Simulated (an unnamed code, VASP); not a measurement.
# Two plane-wave programs on Sr3Zn2H

Contents of INCAR:

```
PREC = Accurate ; ENCUT = 600
EDIFF = 1E-7 ; ISMEAR = 0
SIGMA = 0.1 ; LREAL = False
LASPH = True ; NELM = 100
ALGO = Normal ; ISIF = 3
LWAVE = False ; LCHARG = False
GGA = PE ; IBRION = 2
NSW = 90 ; EDIFFG = -0.04
```

File KPOINTS:

```
Automatic mesh
0
Gamma
  3 3 4
```

File POSCAR:

```
Sr3Zn2H
1.0
    6.2014453600      0.0000000000      0.0000000000
   -3.1007226800      5.3706092200      0.0000000000
    0.0000000000      0.0000000000      4.2510553200
Sr Zn H
3 2 1
Direct
    0.1498489700      0.8501510300      0.0000000000
    0.1498489700      0.2996979300      0.0000000000
    0.7003020700      0.8501510300      0.0000000000
    0.3333333300      0.6666666700      0.7148435200
    0.3333333300      0.6666666700      0.2851564800
    0.0000000000      0.0000000000      0.0000000000
```

Input for the unnamed code:

```yaml
crystal:
  lattice:
    - [6.20144536, 0.0, 0.0]
    - [-3.10072268, 5.37060922, 0.0]
    - [0.0, 0.0, 4.25105532]
  atoms:
    - { symbol: Sr, position: [0.14984897, 0.85015103, 0.0] }
    - { symbol: Sr, position: [0.14984897, 0.29969793, 0.0] }
    - { symbol: Sr, position: [0.70030207, 0.85015103, 0.0] }
    - { symbol: Zn, position: [0.33333333, 0.66666667, 0.71484352] }
    - { symbol: Zn, position: [0.33333333, 0.66666667, 0.28515648] }
    - { symbol: H, position: [0.0, 0.0, 0.0] }
basis:
  ecutwfc: 420
kpoints:
  mp_grid: { grid: [3, 3, 4] }
hamiltonian:
  xc: pbe
scf:
  occupations: { method: gaussian, width: 0.1 }
  lower_state_search: "off"
output:
  forces: true
  stress: true
  eigenvalues: true
relax:
  adjacent_minimum: "off"
  f_tol: 0.04
  max_steps: 70
  cell: { stress_tol: 0.4 }
```

Alike in both runs: task relaxation of cell and atoms; functional PBE; k mesh 3 × 3 × 4; occupations gaussian, width 0.1 eV; no spin polarisation.

|  | VASP | unnamed code |
| --- | --- | --- |
| version | VASP 6.6.1 | unnamed code |
| potentials or method | VASP PAW PBE potentials, release 64 (Sr_sv, Zn, H), cutoff 600 eV | scalar-relativistic, plane waves, PAW |
| valence electrons in the cell | 55 | 55 |

The unnamed code gave:

- gap on the k mesh at the Fermi level, each at its own relaxed structure (eV): none
- relaxed volume (Å³/atom): 55.21
- relaxed length of the cell vector where the two differ most in proportion (Å): 4.619

Q: Which values does VASP return?

A: gap on the k mesh at the Fermi level, each at its own relaxed structure (eV): none; relaxed volume (Å³/atom): 55.30; relaxed length of the cell vector where the two differ most in proportion (Å): 4.631.

A gap of «none» marks a metal or a gap that the smearing closes.

The k mesh is coarse, so the values compare programs but aren't converged. Noted on VASP's run: the volume moved by over 15 %.

Run times:

|  | unnamed code | VASP |
| --- | --- | --- |
| wall time | 104 s | not given |
| run on | 1 thread | 1 core |
| processor | Arm Neoverse V2 | virtual AMD Turin |
| launch command | `dft run input.yaml --threads 1 --pin off --max-ram 2560MiB --backend cpu --events-out ev --progress --plain --runs-dir out` | `mpirun -np 1 vasp_std > vasp.out` |

Each time is that of a single run on a host shared with other jobs, which can slow it. The unnamed code's time covers its whole relaxation, of 15 steps. The unnamed code was a development build. These times show the scale of the cost.
